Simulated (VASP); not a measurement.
Ge4P:

```xyz
5
Lattice="-3.0259 3.0259 3.0259 3.0259 -3.0259 3.0259 3.0259 3.0259 -3.0259" Properties=species:S:1:pos:R:3 pbc="T T T"
Ge    1.4056    1.4056    1.4056
Ge    1.6203    1.6203   -1.6203
Ge    1.6203   -1.6203    1.6203
Ge   -1.6203    1.6203    1.6203
P     0.0000    0.0000    0.0000
```

The cell was generated, and may not be a known phase.

| Property | Result |
| --- | --- |
| Program | VASP 6.6.1 |
| Task | relaxation of cell and atoms |
| Functional | PBE |
| Potentials or basis | VASP PAW PBE potentials, release 64 (Ge_d, P) |
| Cutoff | 600 eV |
| k mesh | 10 × 10 × 10 |
| Occupations | gaussian, width 0.1 eV |
| Spin | no spin polarisation |

At the start: pressure -0.7 GPa; volume 22.16 Å³/atom.

Where does the relaxation end?

Over 8 steps the energy falls by 7.3 meV/atom and the volume is 21.42 Å³/atom (-3.4 %); space group I-43m (No. 217, to 0.1 Å) before and after.

The path:
| step | energy change (eV) | largest force (eV/Å) | pressure (GPa) | volume (Å³) |
| --- | --- | --- | --- | --- |
| 1 | 0.0000 | 0.1643 | -0.68 | 110.82 |
| 2 | -0.0089 | 0.1687 | -0.08 | 109.33 |
| 3 | -0.0122 | 0.1721 | 0.58 | 107.78 |
| 4 | -0.0189 | 0.1348 | 0.44 | 107.75 |
| 5 | -0.0310 | 0.0564 | 0.14 | 107.67 |
| 6 | -0.0363 | 0.0018 | -0.18 | 107.50 |
| 7 | -0.0363 | 0.0019 | 0.18 | 106.70 |
| 8 | -0.0365 | 0.0004 | 0.00 | 107.10 |

Final structure:
```xyz
5
Lattice="-2.9916 2.9916 2.9916 2.9916 -2.9916 2.9916 2.9916 2.9916 -2.9916" Properties=species:S:1:pos:R:3 pbc="T T T"
Ge    1.4651    1.4651    1.4651
Ge    1.5265    1.5265   -1.5265
Ge    1.5265   -1.5265    1.5265
Ge   -1.5265    1.5265    1.5265
P     0.0000    0.0000    0.0000
```

Caveat: an odd number of electrons without spin polarisation forces a metal; a magnetic or distorted state may lie lower.

The PBE cell relaxation behind this (5 atoms in its input) needed 17 min (wall time) on one MPI rank of Intel Xeon Platinum 8259CL (Skylake/Cascade Lake). Launch command: `mpirun -np 1 vasp_std > vasp.out`. The host was shared, so the time is rough.
